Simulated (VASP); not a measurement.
# BP4 (I-43m) in VASP: further runs

BP4 is run at these levels: PBE; tasks: relaxation of cell and atoms, single point.

Program: VASP 6.6.1. These are calculated values, not measurements. Logs are shortened: lines on timing, memory, paths and dates and some standing lists are left out, and cuts for length are marked.

## Step 1: The cell of the first run

The structure is cubic, space group I-43m (No. 217). Conventional cell: a = 5.240 Å, b = 5.240 Å, c = 5.240 Å, α = 90.00°, β = 90.00°, γ = 90.00°. Within 2.7 Å of B (site symmetry -43m) lie 8 P at 2.00 to 2.53 Å. Within 2.7 Å of P (site symmetry 3m) lie 2 B at 2.00 to 2.53 Å and 6 P at 2.66 Å.

The cell was generated, and may not be a known phase.

## Step 2: Relaxation of cell and atoms, PBE

INCAR

```
SYSTEM = BP4
  ALGO = Normal
  EDIFF = 1E-7
  EDIFFG = -0.01
  ENCUT = 500
  GGA = PE
  GGA_COMPAT = .False.
  IBRION = 2
  ISIF = 3
  ISMEAR = 0
  LASPH = .True.
  LCHARG = .False.
  LREAL = .False.
  LWAVE = .False.
  NELM = 120
  NELMIN = 4
  NSW = 100
  PREC = Accurate
  SIGMA = 0.1
```

KPOINTS

```
k-points
0
Gamma
  10 10 10
  0 0 0
```

POSCAR

```
BP4
1.0
   -2.6198445622      2.6198445622      2.6198445622
    2.6198445622     -2.6198445622      2.6198445622
    2.6198445622      2.6198445622     -2.6198445622
B P
1 4
Direct
    0.0000000000      0.0000000000      0.0000000000
    0.4417176973      0.4417176973      0.4417176973
    0.5582823027      0.0000000000      0.0000000000
    0.0000000000      0.0000000000      0.5582823027
    0.0000000000      0.5582823027      0.0000000000
```

Potentials or basis: VASP PAW PBE potentials, release 64 (B, P).

Run with:

```bash
> cat potpaw_PBE.64/B/POTCAR potpaw_PBE.64/P/POTCAR > POTCAR
> mpirun -np 1 vasp_std > vasp.out
```

OUTCAR:

```text
SYSTEM = BP4
   EDIFF = 1E-7
   EDIFFG = -0.01
   ENCUT = 500
   GGA = PE
   IBRION = 2
   ISIF = 3
   ISMEAR = 0
   LASPH = .True.
   LREAL = .False.
   NELM = 120
   NELMIN = 4
   NSW = 100
   PREC = Accurate

 ion  position               nearest neighbor table
   1  0.000  0.000  0.000-   2 2.00   3 2.00   4 2.00   5 2.00   5 2.53   4 2.53   3 2.53   2 2.53

   2  0.442  0.442  0.442-   1 2.00   1 2.53   5 2.66   3 2.66   4 2.66   3 2.66   4 2.66   5 2.66

   3  0.558  0.000  0.000-   1 2.00   1 2.53   5 2.66   2 2.66   2 2.66   4 2.66   4 2.66   5 2.66

   4  0.000  0.000  0.558-   1 2.00   1 2.53   3 2.66   2 2.66   5 2.66   3 2.66   5 2.66   2 2.66

   5  0.000  0.558  0.000-   1 2.00   1 2.53   3 2.66   2 2.66   4 2.66   3 2.66   4 2.66   2 2.66

  LATTYP: Found a body centered cubic cell.
 ALAT       =     5.2396891244

  Lattice vectors:

 A1 = (  -2.6198445622,   2.6198445622,   2.6198445622)
 A2 = (   2.6198445622,  -2.6198445622,   2.6198445622)
 A3 = (   2.6198445622,   2.6198445622,  -2.6198445622)

Analysis of symmetry for initial positions (statically):
=====================================================================
 Subroutine PRICEL returns:
 Original cell was already a primitive cell.

 Routine SETGRP: Setting up the symmetry group for a
 body centered cubic supercell.

 Subroutine GETGRP returns: Found 24 space group operations
 (whereof 24 operations were pure point group operations)
 out of a pool of 48 trial point group operations.

The static configuration has the point symmetry T_d .

Analysis of symmetry for dynamics (positions and initial velocities):
=====================================================================
 Subroutine PRICEL returns:
 Original cell was already a primitive cell.

 Routine SETGRP: Setting up the symmetry group for a
 body centered cubic supercell.

 Subroutine GETGRP returns: Found 24 space group operations
 (whereof 24 operations were pure point group operations)
 out of a pool of 48 trial point group operations.

The dynamic configuration has the point symmetry T_d .

 Subroutine INISYM returns: Found 24 space group operations
 (whereof 24 operations are pure point group operations),
 and found     1 'primitive' translations

----------------------------------------------------------------------------------------

                                     Primitive cell

  volume of cell :      71.9261

  direct lattice vectors                    reciprocal lattice vectors
    -2.619844562  2.619844562  2.619844562     0.000000000  0.190851017  0.190851017
     2.619844562 -2.619844562  2.619844562     0.190851017  0.000000000  0.190851017
     2.619844562  2.619844562 -2.619844562     0.190851017  0.190851017  0.000000000

  length of vectors
     4.537703890  4.537703890  4.537703890     0.269904097  0.269904097  0.269904097

  position of ions in fractional coordinates (direct lattice)
     0.000000000  0.000000000  0.000000000
     0.441717697  0.441717697  0.441717697
     0.558282303  0.000000000  0.000000000
     0.000000000  0.000000000  0.558282303
     0.000000000  0.558282303  0.000000000

  ion indices of the primitive-cell ions
   primitive index   ion index
                 1           1
                 2           2
                 3           3
                 4           4
                 5           5

----------------------------------------------------------------------------------------

 KPOINTS: k-points

Automatic generation of k-mesh.
 Grid dimensions read from file:
 generate k-points for:   10   10   10

 Generating k-lattice:

  Cartesian coordinates                     Fractional coordinates (reciprocal lattice)
     0.000000000  0.019085102  0.019085102     0.100000000  0.000000000  0.000000000
     0.019085102  0.000000000  0.019085102     0.000000000  0.100000000  0.000000000
     0.019085102  0.019085102  0.000000000     0.000000000  0.000000000  0.100000000

  Length of vectors
     0.026990410  0.026990410  0.026990410

  Shift w.r.t. Gamma in fractional coordinates (k-lattice)
     0.000000000  0.000000000  0.000000000

 Subroutine IBZKPT returns following result:
 ===========================================

 Found     47 irreducible k-points:

 Following reciprocal coordinates:
            Coordinates               Weight
  0.000000  0.000000  0.000000      1.000000
  0.100000  0.000000  0.000000     12.000000
  0.200000  0.000000  0.000000     12.000000
  0.300000  0.000000  0.000000     12.000000
  0.400000  0.000000  0.000000     12.000000
  0.500000  0.000000  0.000000      6.000000
[... 16 lines left out ...]
  0.300000  0.300000  0.100000      8.000000
 -0.300000  0.300000  0.100000     24.000000
 [... further k-points ...]
   k-points           NKPTS =     47   k-points in BZ     NKDIM =     47   number of bands    NBANDS=     15
   number of dos      NEDOS =    301   number of ions     NIONS =      5
   total plane-waves  NPLWV =  46656
   dimension x,y,z NGX =    36 NGY =   36 NGZ =   36
   dimension x,y,z NGXF=    72 NGYF=   72 NGZF=   72
   ions per type =               1   4
   NGX,Y,Z   is equivalent  to a cutoff of  13.19, 13.19, 13.19 a.u.
   NGXF,Y,Z  is equivalent  to a cutoff of  26.38, 26.38, 26.38 a.u.
 SYSTEM =  BP4
   PREC   = accura    normal or accurate (medium, high low for compatibility)
   ISTART =      0    job   : 0-new  1-cont  2-samecut
   ICHARG =      2    charge: 1-file 2-atom 10-const
   ISPIN  =      1    spin polarized calculation?
   LNONCOLLINEAR =      F non collinear calculations
   LSORBIT =      F    spin-orbit coupling
   LASPH  =      T    aspherical Exc in radial PAW
   ENCUT  =  500.0 eV  36.75 Ry    6.06 a.u.   8.27  8.27  8.27*2*pi/ulx,y,z
   NELM   =    120;   NELMIN=  4; NELMDL= -5     # of ELM steps
   EDIFF  = 0.1E-06   stopping-criterion for ELM
   LREAL  =      F    real-space projection
   EDIFFG = -.1E-01   stopping-criterion for IOM
   NSW    =    100    number of steps for IOM
   IBRION =      2    ionic relax: 0-MD 1-quasi-New 2-CG
   NFREE  =      1    steps in history (QN), initial steepest desc. (CG)
   ISIF   =      3    stress and relaxation
   ISYM   =      2    0-nonsym 1-usesym 2-fastsym
   POTIM  = 0.5000    time-step for ionic-motion
   TEBEG  =    0.0;   TEEND  =   0.0 temperature during run
   PSTRESS=    0.0 pullay stress
   NELECT =      23.0000    total number of electrons
   NUPDOWN=      -1.0000    fix difference up-down
   EMIN   =  10.00;   EMAX   =-10.00  energy-range for DOS
   EFERMI =   0.00;   METHOD = LEGACY
   ISMEAR =     0;   SIGMA  =   0.10  broadening in eV -4-tet -1-fermi 0-gaus
   EFERMI_NEDOS =   21; number of points for ismear=-14 and -15
   IALGO  =     38    algorithm
   IMIX   =      4    mixing-type and parameters
     AMIX     =   0.40;   BMIX     =  1.00
     AMIX_MAG =   1.60;   BMIX_MAG =  1.00
  volume/ion in A,a.u.               =      14.39        97.08
  Fermi-wavevector in a.u.,A,eV,Ry     =   1.119494  2.115538 17.051742  1.253268
  Thomas-Fermi vector in A             =   2.256134
   LORBIT       =      0    0 simple, 1 ext, 2 COOP (PROOUT), +10 PAW based schemes
   GGA     = PE    functional components
   LHFCALC =     F    Hartree Fock is set to
   AEXX    =    0.0000 exact exchange contribution
   IVDW    =     0    specifies the selected vdW correction
   LEPSILON=     F    determine dielectric tensor
   LRPA    =     F    only Hartree local field effects (RPA)
 conjugate gradient relaxation of ions
 non-spin polarized calculation
 Gauss-broadening in eV      SIGMA  =   0.10
  energy-cutoff  :      500.00
  volume of cell :       71.93
 maximum number of plane-waves:      1878
 NGX is ok and might be reduce to    36
   NGX = 17   NGY = 17   NGZ = 17

--------------------------------------- Ionic step        1  -------------------------------------------

 number of electron      23.0000002 magnetization

 Free energy of the ion-electron system (eV)
  ---------------------------------------------------
  ext. energy  EPLUGINS =         0.00000000
  ---------------------------------------------------
  free energy    TOTEN  =       -24.90994509 eV

  energy without entropy =      -24.89886069  energy(sigma->0) =      -24.90440289

------------------------ aborting loop because EDIFF is reached ----------------------------------------

  FORCE on cell =-STRESS in cart. coord.  units (eV):
  Direction    XX          YY          ZZ          XY          YZ          ZX
  --------------------------------------------------------------------------------------
  -------------------------------------------------------------------------------------
  Total       -0.0000478     -0.0000478     -0.0000478      0.0000000     -0.0000000      0.0000000
  in kB       -0.0010641     -0.0010641     -0.0010641      0.0000000     -0.0000000      0.0000000
  external PRESSURE =      -0.0010641 kB  Pullay stress =       0.0000000 kB
[... 102 lines left out ...]
  energy  without entropy=      -24.9121363283  energy(sigma->0) =      -24.91835193

--------------------------------------- Ionic step        4  -------------------------------------------

 number of electron      23.0000001 magnetization

 Free energy of the ion-electron system (eV)
  ---------------------------------------------------
  ext. energy  EPLUGINS =         0.00000000
  ---------------------------------------------------
  free energy    TOTEN  =       -24.92773661 eV

  energy without entropy =      -24.91491748  energy(sigma->0) =      -24.92132704

 E-fermi :   7.6433     XC(G=0): -10.8278

 val. band max:        7.6410275435   @ k =  -0.4000   0.4000   0.2000
 cond. band min:       7.7495393752   @ k =   0.5000   0.5000   0.4000
 fundamental gap:      0.1085118317
 Fermi energy:         7.6433441827

 k-point     1 :       0.0000    0.0000    0.0000
  band No.  band energies     occupation
      1      -7.8400      2.00000
      2      -0.6559      2.00000
      3      -0.6559      2.00000
      4      -0.6559      2.00000
      5       1.2344      2.00000
      6       1.2344      2.00000
      7       1.2344      2.00000
      8       2.7038      2.00000
      9       3.8123      2.00000
     10       3.8123      2.00000
     11       3.8123      2.00000
     12       8.9769      0.00000
     13       8.9769      0.00000
     14      10.4992      0.00000
     15      10.4992      0.00000
[... 397 lines left out ...]
 k-point    24 :      -0.3000    0.3000    0.1000
  band No.  band energies     occupation
      1      -6.9574      2.00000
      2      -3.3385      2.00000
      3      -2.3738      2.00000
      4      -1.0138      2.00000
      5       0.4948      2.00000
      6       1.9138      2.00000
      7       3.0188      2.00000
      8       3.7767      2.00000
      9       5.3096      2.00000
     10       5.9184      2.00000
     11       6.1375      2.00000
     12       6.4815      2.00000
     13       9.1415      0.00000
     14      10.3534      0.00000
     15      10.8216      0.00000

 [... further k-points ...]
[... 5 lines left out ...]
  --------------------------------------------------------------------------------------
  -------------------------------------------------------------------------------------
  Total       -0.0435714     -0.0435714     -0.0435714      0.0000000     -0.0000000     -0.0000000
  in kB       -0.9568026     -0.9568026     -0.9568026      0.0000000     -0.0000000     -0.0000000
  external PRESSURE =      -0.9568026 kB  Pullay stress =       0.0000000 kB
[... 20 lines left out ...]
  FREE ENERGIE OF THE ION-ELECTRON SYSTEM (eV)
  ---------------------------------------------------
  free  energy   TOTEN  =       -24.9277366070 eV

  energy  without entropy=      -24.9149174783  energy(sigma->0) =      -24.92132704

 reached required accuracy - stopping structural energy minimisation
```

Wall time 2.1 min (1 thread of Intel Xeon 8481C, shared host); peak memory 0.22 GiB.

What came out:

- Free energy: -24.9277 eV
- Relaxed volume: 14.59 Å³/atom
- Relaxed cell: a = 4.559 Å, b = 4.559 Å, c = 4.559 Å, α = 109.47°, β = 109.47°, γ = 109.47°
- Space group after relaxing (to 0.1 Å): I-43m (No. 217)
- Energy gained by relaxing: 3.6 meV/atom
- Ionic steps: 4
- Pressure after relaxing: -0.1 GPa
- Band gap on the k mesh: zero (an odd number of electrons rules out a gap without spin polarisation)

The path:
| step | energy change (eV) | largest force (eV/Å) | pressure (GPa) | volume (Å³) |
| --- | --- | --- | --- | --- |
| 1 | 0.0000 | 0.2124 | 0.00 | 71.93 |
| 2 | -0.0075 | 0.1537 | 0.32 | 71.93 |
| 3 | -0.0146 | 0.0034 | 1.08 | 71.93 |
| 4 | -0.0178 | 0.0006 | -0.10 | 72.96 |

Final structure:
```xyz
5
Lattice="-2.6323 2.6323 2.6323 2.6323 -2.6323 2.6323 2.6323 2.6323 -2.6323" Properties=species:S:1:pos:R:3 pbc="T T T"
B     0.0000    5.2647    0.0000
P     1.1395    1.1395    1.1395
P     3.7718    1.4929    1.4929
P     1.4929    1.4929   -1.4929
P     1.4929   -1.4929    1.4929
```

Levels at points of the mesh, in eV from the Fermi level:
```tsv
k point	band 10	band 11	band 12	band 13	band 14	band 15
(0.00, 0.00, 0.00)	-3.83	-3.83	1.33	1.33	2.86	2.86
(0.50, 0.00, 0.00)	-1.56	-0.97	-0.14	0.60	1.21	2.35
(0.50, 0.50, 0.50)	-2.07	-0.18	-0.18	-0.18	5.45	5.48
```

Caveat: an odd number of electrons without spin polarisation forces a metal; a magnetic or distorted state may lie lower.

## Step 3: Single point, PBE

This run uses another cell than the first one, of 14.60 Å³/atom.

INCAR

```
PREC = Accurate
ENCUT = 500
EDIFF = 1E-6
ISMEAR = 0
SIGMA = 0.1
LREAL = False
LASPH = True
NELM = 120
ALGO = Normal
ISIF = 2
LWAVE = False
LCHARG = False
GGA = PE
NBANDS = 20
GGA_COMPAT = False
```

KPOINTS

```
Automatic mesh
0
Gamma
  10 10 10
```

POSCAR

```
BP4
1.0
   -2.6326270684      2.6326270684      2.6326270684
    2.6326270684     -2.6326270684      2.6326270684
    2.6326270684      2.6326270684     -2.6326270684
B P
1 4
Direct
    0.0000000000      0.0000000000      0.0000000000
    0.4328697984      0.4328697984      0.4328697984
    0.5671302016      0.0000000000      0.0000000000
    0.0000000000      0.0000000000      0.5671302016
    0.0000000000      0.5671302016      0.0000000000
```

Potentials or basis: VASP PAW PBE potentials, release 64 (B, P).

Run with:

```bash
> cat potpaw_PBE.64/B/POTCAR potpaw_PBE.64/P/POTCAR > POTCAR
> mpirun -np 1 vasp_std > vasp.out
```

Run time: 47 s. Hardware: 1 thread of Intel Xeon 8481C, shared host; peak memory 0.22 GiB.

Results (log left out):

| Quantity | Value |
| --- | --- |
| Free energy | -24.9280 eV |
| Pressure | -0.1 GPa |
| Band gap on the k mesh | zero (an odd number of electrons rules out a gap without spin polarisation) |

Levels at points of the mesh, in eV from the Fermi level:
```tsv
k point	band 8	band 9	band 10	band 11	band 12	band 13	band 14	band 15	band 16	band 17
(0.00, 0.00, 0.00)	-4.94	-3.83	-3.83	-3.83	1.33	1.33	2.86	2.86	2.86	5.92
(0.50, 0.00, 0.00)	-2.62	-1.91	-1.56	-0.97	-0.14	0.60	1.21	2.34	2.69	5.40
(0.50, 0.50, 0.50)	-2.07	-2.07	-2.07	-0.18	-0.18	-0.18	5.45	5.47	5.47	5.47
```

Caveat: an odd number of electrons without spin polarisation forces a metal; a magnetic or distorted state may lie lower.

## Step 4: Relaxation of cell and atoms, PBE

This run uses another cell than the first one, of 14.74 Å³/atom.

INCAR

```
SYSTEM = BP4
ALGO = Normal
EDIFF = 1E-7
EDIFFG = -0.04
ENCUT = 500
GGA = PE
GGA_COMPAT = .False.
IBRION = 2
ISIF = 3
ISMEAR = 0
LASPH = .True.
LCHARG = .False.
LREAL = .False.
LWAVE = .False.
NELM = 120
NELMIN = 4
NSW = 90
PREC = Accurate
SIGMA = 0.1
```

KPOINTS

```
k-points
0
Gamma
  6 6 6
  0 0 0
```

POSCAR

```
BP4
1.0
   -2.6410097229      2.6410097229      2.6410097229
    2.6410097229     -2.6410097229      2.6410097229
    2.6410097229      2.6410097229     -2.6410097229
B P
1 4
Direct
    0.0000000000      0.0000000000      0.0000000000
    0.4346632849      0.4346632849      0.4346632849
    0.5653367151      0.0000000000      0.0000000000
    0.0000000000      0.0000000000      0.5653367151
    0.0000000000      0.5653367151      0.0000000000
```

Run with:

```bash
> cat potpaw_PBE.64/B/POTCAR potpaw_PBE.64/P/POTCAR > POTCAR
> mpirun -np 1 vasp_std > vasp.out
```

Wall time 73 s (1 thread of Intel Xeon 8481C, shared host); peak memory 0.2 GiB.

The run converged. Its results:

| Item | Value |
| --- | --- |
| Free energy | -24.8841 eV |
| Relaxed volume | 14.39 Å³/atom |
| Relaxed cell | a = 4.538 Å, b = 4.538 Å, c = 4.538 Å, α = 109.47°, β = 109.47°, γ = 109.47° |
| Space group after relaxing (to 0.1 Å) | I-43m (No. 217) |
| Energy gained by relaxing | 2.5 meV/atom |
| Ionic steps | 5 |
| Pressure after relaxing | 0.2 GPa |
| Largest force after relaxing | 0.006 eV/Å |
| Band gap on the k mesh | zero (an odd number of electrons rules out a gap without spin polarisation) |

Forces on the atoms (eV/Å):
```
B    0.000  0.000  0.000
P    0.003  0.003  0.003
P    0.003 -0.003 -0.003
P   -0.003 -0.003  0.003
P   -0.003  0.003 -0.003
```

Step by step:
```
step  energy change (eV)  largest force (eV/Å)  pressure (GPa)  volume (Å³)
   1              0.0000                0.0934           -1.17        73.68
   2             -0.0055                0.1385            0.23        72.54
   3             -0.0056                0.1424            0.36        72.44
   4             -0.0096                0.0988            0.29        72.26
   5             -0.0124                0.0056            0.21        71.96
```

Final structure:
```
CELL_PARAMETERS angstrom
-2.62022 2.62022 2.62022
2.62022 -2.62022 2.62022
2.62022 2.62022 -2.62022
ATOMIC_POSITIONS crystal
B 0.00000 0.00000 0.00000
P 0.44102 0.44102 0.44102
P 0.55898 0.00000 0.00000
P 0.00000 0.00000 0.55898
P 0.00000 0.55898 0.00000
```

Levels at points of the mesh, in eV from the Fermi level:
| k point | band 7 | band 8 | band 9 | band 10 | band 11 | band 12 | band 13 | band 14 | band 15 |
| --- | --- | --- | --- | --- | --- | --- | --- | --- | --- |
| (0.00, 0.00, 0.00) | -6.44 | -4.73 | -3.88 | -3.88 | -3.88 | 1.50 | 1.50 | 2.98 | 2.98 |
| (0.50, 0.00, 0.00) | -2.89 | -2.53 | -1.86 | -1.43 | -0.74 | -0.05 | 0.66 | 1.34 | 2.44 |
| (0.50, 0.50, 0.50) | -3.41 | -2.05 | -2.05 | -2.05 | 0.09 | 0.09 | 0.09 | 5.60 | 5.76 |

Caveat: an odd number of electrons without spin polarisation forces a metal; a magnetic or distorted state may lie lower.

## Step 5: The runs side by side

| task | cell | k mesh | gap on the mesh (eV) | pressure (GPa) | relaxed volume (Å³/atom) |
| --- | --- | --- | --- | --- | --- |
| relaxation of cell and atoms | relaxed from a = 4.538 Å, angles 109.5°, 5 atoms, atomic positions A | 10 × 10 × 10 | none | -0.1 | 14.59 |
| single point | a = 4.560 Å, angles 109.5°, 5 atoms, atomic positions B | 10 × 10 × 10 | none | -0.1 | - |
| relaxation of cell and atoms | relaxed from a = 4.574 Å, angles 109.5°, 5 atoms, atomic positions C | 6 × 6 × 6 | none | 0.2 | 14.39 |

Alike in all rows: level PBE; potentials or basis VASP PAW PBE potentials, release 64 (B, P); no spin polarisation; cutoff (eV) 500; smearing gaussian 0.1 eV.

Caveats: an odd number of electrons without spin polarisation forces a metal; a magnetic or distorted state may lie lower.

Total energies depend on the potentials used, so only differences within one code and one set of settings carry meaning.

The gap in the log of VASP goes by the Fermi energy; the results here count the filled bands.